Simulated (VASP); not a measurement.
Input of a VASP 6.6.1 run:

Contents of POSCAR:

```
AlAs
1.0
    0.0000000000      2.8304000000      2.8304000000
    2.8304000000      0.0000000000      2.8304000000
    2.8304000000      2.8304000000      0.0000000000
Al As
1 1
Direct
    0.0000000000      0.0000000000      0.0000000000
    0.7500000000      0.7500000000      0.7500000000
```

File INCAR.step1:

```
ALGO = Normal ; EDIFF = 1E-5
ENCUT = 550 ; GGA = PE
GGA_COMPAT = False ; ISMEAR = 0
LASPH = True ; LCHARG = False
LREAL = False ; LWAVE = True
NBANDS = 11 ; NELM = 120
PREC = Accurate ; SIGMA = 0.01
```

File INCAR.step2:

```
ALGO = Normal ; EDIFF = 1E-6
ENCUT = 550 ; GGA_COMPAT = False
ISIF = 2 ; ISMEAR = 0
ISTART = 1 ; IVDW = 13
LASPH = True ; LCHARG = False
LMIXTAU = True ; LREAL = False
LWAVE = False ; METAGGA = R2SCAN
NBANDS = 11 ; NELM = 120
PREC = Accurate ; SIGMA = 0.01
VDW_A1 = 0.51559235 ; VDW_A2 = 5.77342911
VDW_S6 = 1.0 ; VDW_S8 = 0.6018749
```

Contents of KPOINTS:

```
k-points
0
Gamma
  6 6 6
```

Potentials or basis: VASP PAW PBE potentials, release 64 (Al, As).

Run with:

```bash
$ cat potpaw_PBE.64/Al/POTCAR potpaw_PBE.64/As/POTCAR > POTCAR
$ cp INCAR.step1 INCAR
$ mpirun -np 1 vasp_std > vasp.out
$ cp INCAR.step2 INCAR
$ mpirun -np 1 vasp_std > vasp.out
```

(1) Estimate the pressure.

(2) Estimate the dispersion energy per atom.

(3) What does it give for the band gap on the k mesh?

## Answers

(1) -0.1 GPa.

(2) -0.118 eV.

(3) 1.79 eV (least direct gap 2.71 eV).

Caveat: the PAW data sets were made with another functional, which shifts forces and pressure a little.

Timing: the r2SCAN+D4 single point behind this (2 atoms in its input) took 85 s (wall time) on one MPI rank of Intel Xeon 8259CL. The host was shared with other jobs, which can slow a run.
